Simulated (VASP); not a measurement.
# Nb (Fd-3m) in VASP: electric field gradients with PBEsol+D4

Aim: the electric field gradients of Nb with PBEsol+D4.

Program: VASP 6.6.1. These are calculated values, not measurements. Logs are shortened: lines on timing, memory, paths and dates and some standing lists are left out, and cuts for length are marked.

## Step 1: The cell of the first run

The structure is cubic, space group Fd-3m (No. 227). The conventional cell has a = 5.659 Å, b = 5.659 Å, c = 5.659 Å, α = 90.00°, β = 90.00°, γ = 90.00°. Within 3.2 Å of Nb (site symmetry -43m) lie 4 Nb at 2.45 Å.

This isn't the form of Nb at room conditions, which is bcc.

## Step 2: Electric field gradients, PBEsol+D4

INCAR

```
PREC = Accurate
ENCUT = 400
EDIFF = 1E-8
ISMEAR = -1
SIGMA = 0.05
LREAL = F
LASPH = T
NELM = 120
ALGO = Normal
ISIF = 2
LWAVE = F
LCHARG = F
GGA = PS
IVDW = 13
LEFG = T
NBANDS = 20
GGA_COMPAT = F
```

KPOINTS

```
regular mesh
0
Gamma
  11 11 11
```

POSCAR

```
Nb
1.0
    0.0000000000      2.8296800281      2.8296800281
    2.8296800281      0.0000000000      2.8296800281
    2.8296800281      2.8296800281      0.0000000000
Nb
2
Direct
   -0.1250000000     -0.1250000000     -0.1250000000
    0.1250000000      0.1250000000      0.1250000000
```

Potentials or basis: VASP PAW PBE potentials, release 64 (Nb_sv).

The run is started by

```sh
cat potpaw_PBE.64/Nb_sv/POTCAR > POTCAR
mpirun -np 1 vasp_std > vasp.out
```

OUTCAR:

```text
PREC = Accurate
   ENCUT = 400
   EDIFF = 1E-8
   ISMEAR = -1
   LREAL = F
   LASPH = T
   NELM = 120
   ISIF = 2
   GGA = PS
   IVDW = 13

 ion  position               nearest neighbor table
   1  0.875  0.875  0.875-   2 2.45   2 2.45   2 2.45   2 2.45
   2  0.125  0.125  0.125-   1 2.45   1 2.45   1 2.45   1 2.45

  LATTYP: Found a face centered cubic cell.
 ALAT       =     5.6593600562

  Lattice vectors:

 A1 = (   0.0000000000,   2.8296800281,   2.8296800281)
 A2 = (   2.8296800281,   0.0000000000,   2.8296800281)
 A3 = (   2.8296800281,   2.8296800281,   0.0000000000)

Analysis of symmetry for initial positions (statically):
=====================================================================
 Subroutine PRICEL returns:
 Original cell was already a primitive cell.

 Routine SETGRP: Setting up the symmetry group for a
 face centered cubic supercell.

 Subroutine GETGRP returns: Found 48 space group operations
 (whereof 12 operations were pure point group operations)
 out of a pool of 48 trial point group operations.

The static configuration has the point symmetry D_3d.
 The point group associated with its full space group is O_h .

Analysis of symmetry for dynamics (positions and initial velocities):
=====================================================================
 Subroutine PRICEL returns:
 Original cell was already a primitive cell.

 Routine SETGRP: Setting up the symmetry group for a
 face centered cubic supercell.

 Subroutine GETGRP returns: Found 48 space group operations
 (whereof 12 operations were pure point group operations)
 out of a pool of 48 trial point group operations.

The dynamic configuration has the point symmetry D_3d.
 The point group associated with its full space group is O_h .

 Subroutine INISYM returns: Found 48 space group operations
 (whereof 12 operations are pure point group operations),
 and found     1 'primitive' translations

----------------------------------------------------------------------------------------

                                     Primitive cell

  volume of cell :      45.3150

  direct lattice vectors                    reciprocal lattice vectors
     0.000000000  2.829680028  2.829680028    -0.176698424  0.176698424  0.176698424
     2.829680028  0.000000000  2.829680028     0.176698424 -0.176698424  0.176698424
     2.829680028  2.829680028  0.000000000     0.176698424  0.176698424 -0.176698424

  length of vectors
     4.001771873  4.001771873  4.001771873     0.306050647  0.306050647  0.306050647

  position of ions in fractional coordinates (direct lattice)
     0.875000000  0.875000000  0.875000000
     0.125000000  0.125000000  0.125000000

  ion indices of the primitive-cell ions
   primitive index   ion index
                 1           1
                 2           2

----------------------------------------------------------------------------------------

 KPOINTS: regular mesh

Automatic generation of k-mesh.
 Grid dimensions read from file:
 generate k-points for:   11   11   11

 Generating k-lattice:

  Cartesian coordinates                     Fractional coordinates (reciprocal lattice)
    -0.016063493  0.016063493  0.016063493     0.090909091  0.000000000  0.000000000
     0.016063493 -0.016063493  0.016063493     0.000000000  0.090909091  0.000000000
     0.016063493  0.016063493 -0.016063493     0.000000000  0.000000000  0.090909091

  Length of vectors
     0.027822786  0.027822786  0.027822786

  Shift w.r.t. Gamma in fractional coordinates (k-lattice)
     0.000000000  0.000000000  0.000000000

 Subroutine IBZKPT returns following result:
 ===========================================

 Found     56 irreducible k-points:

 Following reciprocal coordinates:
            Coordinates               Weight
  0.000000  0.000000  0.000000      1.000000
  0.090909  0.000000  0.000000      8.000000
  0.181818  0.000000  0.000000      8.000000
  0.272727  0.000000  0.000000      8.000000
  0.363636  0.000000  0.000000      8.000000
  0.454545  0.000000  0.000000      8.000000
[... 16 lines left out ...]
 -0.272727  0.181818  0.000000     24.000000
 -0.181818  0.181818  0.000000     12.000000
 [... further k-points ...]
   k-points           NKPTS =     56   k-points in BZ     NKDIM =     56   number of bands    NBANDS=     20
   number of dos      NEDOS =    301   number of ions     NIONS =      2
   total plane-waves  NPLWV =  21952
   dimension x,y,z NGX =    28 NGY =   28 NGZ =   28
   dimension x,y,z NGXF=    56 NGYF=   56 NGZF=   56
   ions per type =               2
   NGX,Y,Z   is equivalent  to a cutoff of  11.63, 11.63, 11.63 a.u.
   NGXF,Y,Z  is equivalent  to a cutoff of  23.26, 23.26, 23.26 a.u.
 SYSTEM =  unknown system
   PREC   = accura    normal or accurate (medium, high low for compatibility)
   ISTART =      0    job   : 0-new  1-cont  2-samecut
   ICHARG =      2    charge: 1-file 2-atom 10-const
   ISPIN  =      1    spin polarized calculation?
   LNONCOLLINEAR =      F non collinear calculations
   LSORBIT =      F    spin-orbit coupling
   LASPH  =      T    aspherical Exc in radial PAW
   ENCUT  =  400.0 eV  29.40 Ry    5.42 a.u.   6.53  6.53  6.53*2*pi/ulx,y,z
   NELM   =    120;   NELMIN=  2; NELMDL= -5     # of ELM steps
   EDIFF  = 0.1E-07   stopping-criterion for ELM
   LREAL  =      F    real-space projection
   EDIFFG = 0.1E-06   stopping-criterion for IOM
   NSW    =      0    number of steps for IOM
   IBRION =     -1    ionic relax: 0-MD 1-quasi-New 2-CG
   NFREE  =      0    steps in history (QN), initial steepest desc. (CG)
   ISIF   =      2    stress and relaxation
   ISYM   =      2    0-nonsym 1-usesym 2-fastsym
   POTIM  = 0.5000    time-step for ionic-motion
   TEBEG  =    0.0;   TEEND  =   0.0 temperature during run
   PSTRESS=    0.0 pullay stress
   NELECT =      26.0000    total number of electrons
   NUPDOWN=      -1.0000    fix difference up-down
   EMIN   =  10.00;   EMAX   =-10.00  energy-range for DOS
   EFERMI =   0.00;   METHOD = LEGACY
   ISMEAR =    -1;   SIGMA  =   0.05  broadening in eV -4-tet -1-fermi 0-gaus
   EFERMI_NEDOS =   21; number of points for ismear=-14 and -15
   IALGO  =     38    algorithm
   IMIX   =      4    mixing-type and parameters
     AMIX     =   0.40;   BMIX     =  1.00
     AMIX_MAG =   1.60;   BMIX_MAG =  1.00
  volume/ion in A,a.u.               =      22.66       152.90
  Fermi-wavevector in a.u.,A,eV,Ry     =   1.360354  2.570696 25.178440  1.850563
  Thomas-Fermi vector in A             =   2.487023
   LORBIT       =      0    0 simple, 1 ext, 2 COOP (PROOUT), +10 PAW based schemes
   GGA     = PS    functional components
   LHFCALC =     F    Hartree Fock is set to
   AEXX    =    0.0000 exact exchange contribution
   IVDW    =    13    specifies the selected vdW correction
   LEPSILON=     F    determine dielectric tensor
   LRPA    =     F    only Hartree local field effects (RPA)
 non-spin polarized calculation
  energy-cutoff  :      400.00
  volume of cell :       45.32
 maximum number of plane-waves:       869
 NGX is ok and might be reduce to    28

 number of electron      26.0000004 magnetization

 Free energy of the ion-electron system (eV)
  ---------------------------------------------------
  ext. energy  EPLUGINS =         0.00000000
  ---------------------------------------------------
  free energy    TOTEN  =       -16.50636049 eV

  energy without entropy =      -16.48354880  energy(sigma->0) =      -16.49495464

 E-fermi :   8.0088     XC(G=0): -11.0764

 val. band max:        8.0029760535   @ k =   0.3636   0.2727   0.0909
 cond. band min:       8.0294353602   @ k =   0.3636   0.0909   0.0000
 fundamental gap:      0.0264593067
 Fermi energy:         8.0088035531

 k-point     1 :       0.0000    0.0000    0.0000
  band No.  band energies     occupation
      1     -46.5316      2.00000
      2     -45.4792      2.00000
      3     -23.0401      2.00000
      4     -23.0401      2.00000
      5     -23.0401      2.00000
      6     -21.5124      2.00000
[... 12 lines left out ...]
     19      14.0027      0.00000
     20      18.8948      0.00000
[... 507 lines left out ...]
 k-point    24 :      -0.1818    0.1818    0.0000
  band No.  band energies     occupation
      1     -46.3846      2.00000
      2     -45.6407      2.00000
      3     -23.2781      2.00000
      4     -23.1502      2.00000
      5     -22.9315      2.00000
      6     -21.6026      2.00000
[... 12 lines left out ...]
     19      14.2629      0.00000
     20      17.9290      0.00000

 [... further k-points ...]

------------------------ aborting loop because EDIFF is reached ----------------------------------------

  DFT-D4 for vdW energy calculation

  Edisp (eV):   -0.31152

  FORCE on cell =-STRESS in cart. coord.  units (eV):
  Direction    XX          YY          ZZ          XY          YZ          ZX
  --------------------------------------------------------------------------------------
  -------------------------------------------------------------------------------------
  Total       1.54820     1.54820     1.54820     0.00000     0.00000     0.00000
  in kB      54.73884    54.73884    54.73884     0.00000     0.00000     0.00000
  external pressure =       54.74 kB  Pullay stress =        0.00 kB

 VOLUME and BASIS-vectors are now :
 -----------------------------------------------------------------------------
  energy-cutoff  :      400.00
  volume of cell :       45.32
      direct lattice vectors                 reciprocal lattice vectors
     0.000000000  2.829680028  2.829680028    -0.176698424  0.176698424  0.176698424
     2.829680028  0.000000000  2.829680028     0.176698424 -0.176698424  0.176698424
     2.829680028  2.829680028  0.000000000     0.176698424  0.176698424 -0.176698424

 POSITION                                       TOTAL-FORCE (eV/Angst)
 -----------------------------------------------------------------------------------
      4.95194      4.95194      4.95194         0.000000      0.000000      0.000000
      0.70742      0.70742      0.70742        -0.000000     -0.000000     -0.000000
 -----------------------------------------------------------------------------------
    total drift:                                0.000000     -0.000000     -0.000000

  FREE ENERGIE OF THE ION-ELECTRON SYSTEM (eV)
  ---------------------------------------------------
  free  energy   TOTEN  =       -16.8178811250 eV

  energy  without entropy=      -16.7950694295  energy(sigma->0) =      -16.80647528

 Electric field gradients (V/A^2)
---------------------------------------------------------------------
 ion       V_xx      V_yy      V_zz      V_xy      V_xz      V_yz
---------------------------------------------------------------------
   1      -0.000     0.000     0.000     0.000     0.000     0.000
   2      -0.000     0.000     0.000     0.000     0.000     0.000
---------------------------------------------------------------------

 Electric field gradients after diagonalization (V/A^2)
 (convention: |V_zz| > |V_xx| > |V_yy|)
----------------------------------------------------------------------
 ion       V_xx      V_yy      V_zz     asymmetry (V_yy - V_xx)/ V_zz
----------------------------------------------------------------------
   1      -0.000    -0.000     0.001       0.000
   2      -0.000    -0.000     0.001       0.000
----------------------------------------------------------------------

           NMR quadrupolar parameters

 Cq : quadrupolar parameter    Cq=e*Q*V_zz/h
 eta: asymmetry parameters     (V_yy - V_xx)/ V_zz
 Q  : nuclear electric quadrupole moment in mb (millibarn)
----------------------------------------------------------------------
 ion       Cq(MHz)       eta       Q (mb)
----------------------------------------------------------------------
   1       0.000       0.000       1.000
   2       0.000       0.000       1.000
----------------------------------------------------------------------
```

It took 39 s on 1 thread of Intel Xeon (Emerald Rapids), shared host; peak memory 0.17 GiB.

Results:

```yaml
Free_energy: -16.8179 eV
Pressure: 5.5 GPa
Band_gap_on_the_k_mesh: zero (bands 13 and 14 overlap by 1.66 eV)
Largest_electric_field_gradient_by_atom: under 0.05 V/Å² on every atom
Dispersion_energy_per_atom: -0.156 eV
```

Caveat: the cell stands under pressure; the PAW data sets were made with another functional, which shifts forces and pressure a little.

The gap in the log of VASP goes by the Fermi energy; the results here count the filled bands.